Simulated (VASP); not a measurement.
# HC16 (a cell with a defect) in VASP: further runs, part 2 of 2

VASP 6.6.1.

### 3 Single point, LDA

File INCAR:

```
PREC = Accurate ; ENCUT = 520
EDIFF = 1E-7 ; ISMEAR = -1
SIGMA = 0.02 ; LREAL = Auto
LASPH = True ; NELM = 60
ALGO = Normal ; ISIF = 2
LWAVE = False ; LCHARG = False
NBANDS = 46 ; NELECT = 64.0
```

File KPOINTS:

```
Automatic mesh
0
Gamma
  3 3 3
```

File POSCAR:

```
HC16
1.0
    0.0000000000      3.5700000000      3.5700000000
    3.5700000000      0.0000000000      3.5700000000
    3.5700000000      3.5700000000      0.0000000000
C H
16 1
Direct
    0.0005147059     -0.0051676471     -0.0079298319
    0.1310819328      0.0956250700      0.1277516807
    0.0009670868      0.0026637255      0.4923387955
    0.1283918768      0.1243610644      0.6164649860
   -0.0094112045      0.5223439776     -0.0121868347
    0.1265147059      0.6229978992      0.1179721289
   -0.0001148459      0.4991518207      0.4917689076
    0.1255029412      0.6331939776      0.6062505602
    0.5118672269     -0.0147803922     -0.0070058824
    0.6266731092      0.1190103641      0.1185271709
    0.5024186275     -0.0039637255      0.4917214286
    0.6286170868      0.1205067227      0.6146725490
    0.5020229692      0.4937484594     -0.0099854342
    0.6260948179      0.6155838936      0.1173903361
    0.5038254902      0.4977162465      0.4897313725
    0.6266896359      0.6221739496      0.6160089636
    0.2218698880      0.3097698880      0.8929102241
```

Potentials or basis: VASP PAW LDA potentials, release 64 (C, H).

Command:

```sh
> cat potpaw_LDA.64/C/POTCAR potpaw_LDA.64/H/POTCAR > POTCAR
> mpirun -np 1 vasp_std > vasp.out
```

OUTCAR:

```text
PREC = Accurate
   ENCUT = 520
   EDIFF = 1E-7
   ISMEAR = -1
   LREAL = Auto
   LASPH = True
   NELM = 60
   ISIF = 2
   NELECT = 64.0

 ion  position               nearest neighbor table
   1  0.001  0.995  0.992-   2 1.52   6 1.53  10 1.54   4 1.55
   2  0.131  0.096  0.128-  17 1.21   3 1.51   1 1.52   9 1.57   5 1.76
   3  0.001  0.003  0.492-   2 1.51   8 1.52  12 1.54   4 1.54
   4  0.128  0.124  0.616-   3 1.54  11 1.54   7 1.55   1 1.55
   5  0.991  0.522  0.988-  17 1.20  14 1.51   6 1.51   8 1.57   2 1.76
   6  0.127  0.623  0.118-   5 1.51   1 1.53   7 1.54  13 1.55
   7  1.000  0.499  0.492-  16 1.54   6 1.54   8 1.54   4 1.55
   8  0.126  0.633  0.606-   3 1.52   7 1.54  15 1.56   5 1.57
   9  0.512  0.985  0.993-  14 1.52  10 1.54  12 1.56   2 1.57
  10  0.627  0.119  0.119-  11 1.54   1 1.54   9 1.54  13 1.54
  11  0.502  0.996  0.492-  10 1.54  12 1.54  16 1.54   4 1.54
  12  0.629  0.121  0.615-   3 1.54  11 1.54  15 1.55   9 1.56
  13  0.502  0.494  0.990-  14 1.54  16 1.54  10 1.54   6 1.55
  14  0.626  0.616  0.117-   5 1.51   9 1.52  15 1.54  13 1.54
  15  0.504  0.498  0.490-  14 1.54  16 1.54  12 1.55   8 1.56
  16  0.627  0.622  0.616-   7 1.54  15 1.54  11 1.54  13 1.54
  17  0.222  0.310  0.893-   5 1.20   2 1.21

  LATTYP: Found a face centered cubic cell.
 ALAT       =     7.1400000000

  Lattice vectors:

 A1 = (   0.0000000000,   3.5700000000,   3.5700000000)
 A2 = (   3.5700000000,   0.0000000000,   3.5700000000)
 A3 = (   3.5700000000,   3.5700000000,   0.0000000000)

Analysis of symmetry for initial positions (statically):
=====================================================================
 Subroutine PRICEL returns:
 Original cell was already a primitive cell.

 Routine SETGRP: Setting up the symmetry group for a
 face centered cubic supercell.

 Subroutine GETGRP returns: Found  1 space group operations
 (whereof  1 operations were pure point group operations)
 out of a pool of 48 trial point group operations.

The static configuration has the point symmetry C_1 .

Analysis of symmetry for dynamics (positions and initial velocities):
[... 155 lines left out ...]
   GGA     = CA    functional components
   LHFCALC =     F    Hartree Fock is set to
   AEXX    =    0.0000 exact exchange contribution
   IVDW    =     0    specifies the selected vdW correction
   LEPSILON=     F    determine dielectric tensor
   LRPA    =     F    only Hartree local field effects (RPA)
 non-spin polarized calculation
  energy-cutoff  :      520.00
  volume of cell :       91.00
 maximum number of plane-waves:      2453
 NGX is ok and might be reduce to    40

 number of electron      64.0000000 magnetization

 Free energy of the ion-electron system (eV)
  ---------------------------------------------------
  ext. energy  EPLUGINS =         0.00000000
  ---------------------------------------------------
  free energy    TOTEN  =      -172.07152504 eV

  energy without entropy =     -172.07152504  energy(sigma->0) =     -172.07152504

 E-fermi :  10.3426     XC(G=0): -13.4947

 val. band max:        9.8947014511   @ k =   0.0000   0.0000   0.0000
 cond. band min:      12.7753841764   @ k =   0.0000   0.0000   0.0000
 fundamental gap:      2.8806827254
 Fermi energy:        10.3425811553

 k-point     1 :       0.0000    0.0000    0.0000
  band No.  band energies     occupation
      1     -11.8348      2.00000
      2      -6.7453      2.00000
      3      -5.7816      2.00000
      4      -5.7072      2.00000
      5      -5.6570      2.00000
      6      -4.7074      2.00000
[... 647 lines left out ...]
     43      19.0918      0.00000
     44      19.3568      0.00000
 [bands above 44 left out]

------------------------ aborting loop because EDIFF is reached ----------------------------------------

  FORCE on cell =-STRESS in cart. coord.  units (eV):
  Direction    XX          YY          ZZ          XY          YZ          ZX
  --------------------------------------------------------------------------------------
  -------------------------------------------------------------------------------------
  Total      -14.5348205    -14.2978299    -14.4907897     -2.1237167     -2.2043786      1.5440827
  in kB     -255.9090295   -251.7364279   -255.1337976    -37.3914680    -38.8116520     27.1860742
  external PRESSURE =    -254.2597517 kB  Pullay stress =       0.0000000 kB

 VOLUME and BASIS-vectors are now :
 -----------------------------------------------------------------------------
  energy-cutoff  :      520.00
  volume of cell :       91.00
      direct lattice vectors                 reciprocal lattice vectors
     0.000000000  3.570000000  3.570000000    -0.140056022  0.140056022  0.140056022
     3.570000000  0.000000000  3.570000000     0.140056022 -0.140056022  0.140056022
     3.570000000  3.570000000  0.000000000     0.140056022  0.140056022 -0.140056022

 POSITION                                       TOTAL-FORCE (eV/Angst)
 -----------------------------------------------------------------------------------
      7.09324      3.54353      3.55339         0.000471     -0.016493     -0.002694
      0.79745      0.92404      0.80934         0.001719      0.012088     -0.023044
      1.76716      1.76110      0.01296         0.017675     -0.001581      0.001058
      2.64475      2.65914      0.90233         0.004538      0.003330      0.000262
      5.39126      7.06290      5.40117         0.024736     -0.015711     -0.002133
      2.64526      0.87282      2.67576        -0.002131      0.010445      0.008742
[... 9 lines left out ...]
      4.42031      4.43643      4.45844         0.001006     -0.000941      0.002242
      4.29357      3.97977      1.89795        -0.032763      0.007580      0.033243
 -----------------------------------------------------------------------------------
    total drift:                               -0.002027     -0.004098     -0.000085

  FREE ENERGIE OF THE ION-ELECTRON SYSTEM (eV)
  ---------------------------------------------------
  free  energy   TOTEN  =      -172.0715250387 eV

  energy  without entropy=     -172.0715250387  energy(sigma->0) =     -172.07152504
```

stdout:

```text
POSCAR found type information on POSCAR C H
 POSCAR found :  2 types and      17 ions
 scaLAPACK will be used
 LDA part: xc-table for (Slater(with rela. corr.)+CA(PZ))
 , standard interpolation
 POSCAR, INCAR and KPOINTS ok, starting setup
 FFT: planning ... GRIDC
 FFT: planning ... GRID_SOFT
 FFT: planning ... GRID
 WAVECAR not read
 entering main loop
 the old and the new charge density differ
 old charge density:    65.00000 new   64.00000
    0.161E+01
```

Run time: 72 s. Hardware: 1 thread of AMD EPYC 9R45 (Zen 5), shared host; peak memory 0.17 GiB.

Results:

```
Free energy   : -172.0715 eV
Largest force : 0.047 eV/Å
```

Forces on the atoms (eV/Å):
```
C    0.000 -0.016 -0.003
C    0.002  0.012 -0.023
C    0.018 -0.002  0.001
C    0.005  0.003  0.000
C    0.025 -0.016 -0.002
C   -0.002  0.010  0.009
C   -0.005 -0.003  0.001
C   -0.010  0.008  0.001
C    0.001 -0.002  0.007
C   -0.004 -0.002  0.000
C   -0.002 -0.002 -0.003
C    0.008  0.002  0.001
C    0.000 -0.001 -0.006
C    0.000  0.002 -0.007
C   -0.002 -0.002 -0.011
C    0.001 -0.001  0.002
H   -0.033  0.008  0.033
```

Levels at points of the mesh, in eV from the Fermi level:
```
           k point  band 28  band 29  band 30  band 31  band 32  band 33  band 34  band 35  band 36  band 37
(0.00, 0.00, 0.00)    -3.19    -3.06    -0.73    -0.58    -0.45     2.43     2.61     3.81     3.97     4.29
```

Caveat: the k points lie up to 0.51 Å⁻¹ apart; the cell carries a net charge on a neutralising background, which shifts energy and pressure; the cell is charged against a uniform background, so pressure and absolute levels hang on convention.

### 4 Single point, LDA

File INCAR:

```
ALGO = Normal
EDIFF = 1E-6
ENCUT = 520
GGA = CA
GGA_COMPAT = F
ISIF = 2
ISMEAR = -1
LASPH = T
LCHARG = T
LELF = T
LREAL = F
LVHAR = T
LWAVE = F
NBANDS = 46
NELECT = 64.0
NELM = 120
PREC = Accurate
SIGMA = 0.02
```

File KPOINTS:

```
k-points
0
Gamma
  3 3 3
```

File POSCAR:

```
HC16
1.0
    0.0000000000      3.5700000000      3.5700000000
    3.5700000000      0.0000000000      3.5700000000
    3.5700000000      3.5700000000      0.0000000000
C H
16 1
Direct
    0.0095148459     -0.0009142857      0.0075806723
    0.1312567227      0.1231847339      0.1350614846
    0.0028836134     -0.0014620448      0.5090514006
    0.1273640056      0.1215368347      0.6351931373
    0.0018449580      0.4987315126      0.0071768908
    0.1021001401      0.6347105042      0.1377074230
   -0.0081019608      0.4998322129      0.5186408964
    0.1258602241      0.6253277311      0.6333288515
    0.5060878151     -0.0014788515      0.0065166667
    0.6400382353      0.1132340336      0.1320105042
    0.5045785714     -0.0033259104      0.5103096639
    0.6290484594      0.1228162465      0.6333092437
    0.5298463585      0.4941040616     -0.0028477591
    0.6301049020      0.6246693277      0.1331049020
    0.5006957983      0.4968022409      0.5086535014
    0.6224247899      0.6242819328      0.6327701681
    0.3159245098      0.4027564426      0.2292791317
```

Potentials or basis: VASP PAW LDA potentials, release 64 (C, H).

Command:

```sh
> cat potpaw_LDA.64/C/POTCAR potpaw_LDA.64/H/POTCAR > POTCAR
> mpirun -np 1 vasp_std > vasp.out
```

OUTCAR:

```text
EDIFF = 1E-6
   ENCUT = 520
   GGA = CA
   ISIF = 2
   ISMEAR = -1
   LASPH = T
   LREAL = F
   NELECT = 64.0
   NELM = 120
   PREC = Accurate

 ion  position               nearest neighbor table
   1  0.010  0.999  0.008-   6 1.51  10 1.52   4 1.54   2 1.54
   2  0.131  0.123  0.135-   1 1.54   3 1.54   9 1.55   5 1.55
   3  0.003  0.999  0.509-   8 1.54   4 1.54  12 1.54   2 1.54
   4  0.127  0.122  0.635-   1 1.54   3 1.54  11 1.56   7 1.56
   5  0.002  0.499  0.007-   6 1.52  14 1.53   8 1.54   2 1.55
   6  0.102  0.635  0.138-  17 1.20   1 1.51   5 1.52   7 1.57  13 1.76
   7  0.992  0.500  0.519-  16 1.52   8 1.54   4 1.56   6 1.57
   8  0.126  0.625  0.633-   3 1.54   5 1.54   7 1.54  15 1.55
   9  0.506  0.999  0.007-  12 1.54  14 1.54  10 1.54   2 1.55
  10  0.640  0.113  0.132-   1 1.52   9 1.54  11 1.56  13 1.57
  11  0.505  0.997  0.510-  16 1.54  12 1.54   4 1.56  10 1.56
  12  0.629  0.123  0.633-   9 1.54  11 1.54   3 1.54  15 1.54
  13  0.530  0.494  0.997-  17 1.20  16 1.51  14 1.52  10 1.57   6 1.76
  14  0.630  0.625  0.133-  13 1.52   5 1.53   9 1.54  15 1.55
  15  0.501  0.497  0.509-  16 1.54  12 1.54   8 1.55  14 1.55
  16  0.622  0.624  0.633-  13 1.51   7 1.52  11 1.54  15 1.54
  17  0.316  0.403  0.229-   6 1.20  13 1.20

  LATTYP: Found a face centered cubic cell.
 ALAT       =     7.1400000000

  Lattice vectors:

 A1 = (   0.0000000000,   3.5700000000,   3.5700000000)
 A2 = (   3.5700000000,   0.0000000000,   3.5700000000)
 A3 = (   3.5700000000,   3.5700000000,   0.0000000000)

Analysis of symmetry for initial positions (statically):
=====================================================================
 Subroutine PRICEL returns:
 Original cell was already a primitive cell.

 Routine SETGRP: Setting up the symmetry group for a
 face centered cubic supercell.

 Subroutine GETGRP returns: Found  1 space group operations
 (whereof  1 operations were pure point group operations)
 out of a pool of 48 trial point group operations.

The static configuration has the point symmetry C_1 .
[... 156 lines left out ...]
   LORBIT       =      0    0 simple, 1 ext, 2 COOP (PROOUT), +10 PAW based schemes
   GGA     = CA    functional components
   LHFCALC =     F    Hartree Fock is set to
   AEXX    =    0.0000 exact exchange contribution
   IVDW    =     0    specifies the selected vdW correction
   LEPSILON=     F    determine dielectric tensor
   LRPA    =     F    only Hartree local field effects (RPA)
 non-spin polarized calculation
  energy-cutoff  :      520.00
  volume of cell :       91.00
 maximum number of plane-waves:      2453
 NGX is ok and might be reduce to    40

 number of electron      64.0000000 magnetization

 Free energy of the ion-electron system (eV)
  ---------------------------------------------------
  ext. energy  EPLUGINS =         0.00000000
  ---------------------------------------------------
  free energy    TOTEN  =      -172.06699055 eV

  energy without entropy =     -172.06699055  energy(sigma->0) =     -172.06699055

 E-fermi :  10.3724     XC(G=0): -13.4945

 val. band max:        9.8934560237   @ k =   0.0000   0.0000   0.0000
 cond. band min:      12.7327470808   @ k =   0.0000   0.0000   0.0000
 fundamental gap:      2.8392910571
 Fermi energy:        10.3724074852

 k-point     1 :       0.0000    0.0000    0.0000
  band No.  band energies     occupation
      1     -11.8359      2.00000
      2      -6.7484      2.00000
      3      -5.7842      2.00000
      4      -5.7092      2.00000
      5      -5.6584      2.00000
      6      -4.7073      2.00000
[... 647 lines left out ...]
     43      19.0611      0.00000
     44      19.4459      0.00000
 [bands above 44 left out]

------------------------ aborting loop because EDIFF is reached ----------------------------------------

  FORCE on cell =-STRESS in cart. coord.  units (eV):
  Direction    XX          YY          ZZ          XY          YZ          ZX
  --------------------------------------------------------------------------------------
  -------------------------------------------------------------------------------------
  Total      -14.2368708    -14.4287147    -14.4279518     -2.2285974      1.5886210     -2.2302454
  in kB     -250.6631436   -254.0408667   -254.0274346    -39.2380624     27.9702433    -39.2670782
  external PRESSURE =    -252.9104816 kB  Pullay stress =       0.0000000 kB

 VOLUME and BASIS-vectors are now :
 -----------------------------------------------------------------------------
  energy-cutoff  :      520.00
  volume of cell :       91.00
      direct lattice vectors                 reciprocal lattice vectors
     0.000000000  3.570000000  3.570000000    -0.140056022  0.140056022  0.140056022
     3.570000000  0.000000000  3.570000000     0.140056022 -0.140056022  0.140056022
     3.570000000  3.570000000  0.000000000     0.140056022  0.140056022 -0.140056022

 POSITION                                       TOTAL-FORCE (eV/Angst)
 -----------------------------------------------------------------------------------
      3.59380      0.06103      3.60070        -0.003312      0.008080      0.021427
      0.92194      0.95076      0.90836        -0.003188      0.004804      0.006556
      5.38209      1.82761      3.57507        -0.001930      0.000317      0.003735
      2.70153      2.72233      0.88858        -0.005529      0.002642      0.005249
      1.80609      0.03221      1.78706        -0.015227      0.002636      0.003521
      2.75753      0.85611      2.63041         0.016483     -0.036968      0.005833
[... 9 lines left out ...]
      4.48768      4.48105      4.45074         0.001944     -0.022274     -0.008222
      2.25637      1.94638      2.56569        -0.000130      0.053417     -0.053481
 -----------------------------------------------------------------------------------
    total drift:                               -0.000228      0.000237     -0.000209

  FREE ENERGIE OF THE ION-ELECTRON SYSTEM (eV)
  ---------------------------------------------------
  free  energy   TOTEN  =      -172.0669905484 eV

  energy  without entropy=     -172.0669905484  energy(sigma->0) =     -172.06699055
```

stdout:

```text
POSCAR found type information on POSCAR C H
 POSCAR found :  2 types and      17 ions
 scaLAPACK will be used
 -----------------------------------------------------------------------------
|                                                                             |
|                                                                             |
|     You have a (more or less) 'large supercell' and for larger cells it     |
|     might be more efficient to use real-space projection operators.         |
|     Therefore, try LREAL= Auto in the INCAR file.                           |
|     Mind: For very accurate calculation, you might also keep the            |
|     reciprocal projection scheme (i.e. LREAL=.FALSE.).                      |
|                                                                             |
 -----------------------------------------------------------------------------

 LDA part: xc-table for (Slater(with rela. corr.)+CA(PZ))
 , standard interpolation
 POSCAR, INCAR and KPOINTS ok, starting setup
 FFT: planning ... GRIDC
 FFT: planning ... GRID_SOFT
 FFT: planning ... GRID
 WAVECAR not read
 entering main loop
 the old and the new charge density differ
 old charge density:    65.00000 new   64.00000
    0.161E+01
```

Wall time 66 s (1 thread of Intel Xeon Platinum 8259CL at 2.50GHz (Skylake/Cascade Lake), shared host); peak memory 0.2 GiB.

Results:

```
Free energy   : -172.0670 eV
Largest force : 0.076 eV/Å
```

Forces on the atoms (eV/Å):
```
C   -0.003  0.008  0.021
C   -0.003  0.005  0.007
C   -0.002  0.000  0.004
C   -0.006  0.003  0.005
C   -0.015  0.003  0.004
C    0.016 -0.037  0.006
C   -0.007  0.013  0.000
C   -0.002  0.003  0.006
C    0.003 -0.006 -0.003
C    0.006  0.000 -0.015
C    0.005 -0.005 -0.004
C    0.001 -0.002  0.000
C   -0.015 -0.008  0.039
C    0.016 -0.002 -0.001
C    0.004 -0.006 -0.006
C    0.002 -0.022 -0.008
H    0.000  0.053 -0.053
```

Levels at points of the mesh, in eV from the Fermi level:
| k point | band 30 | band 31 | band 32 | band 33 | band 34 | band 35 |
| --- | --- | --- | --- | --- | --- | --- |
| (0.00, 0.00, 0.00) | -0.76 | -0.61 | -0.48 | 2.36 | 2.61 | 3.78 |

Caveat: the k points lie up to 0.51 Å⁻¹ apart; the cell carries a net charge on a neutralising background, which shifts energy and pressure; the cell is charged against a uniform background, so pressure and absolute levels hang on convention.
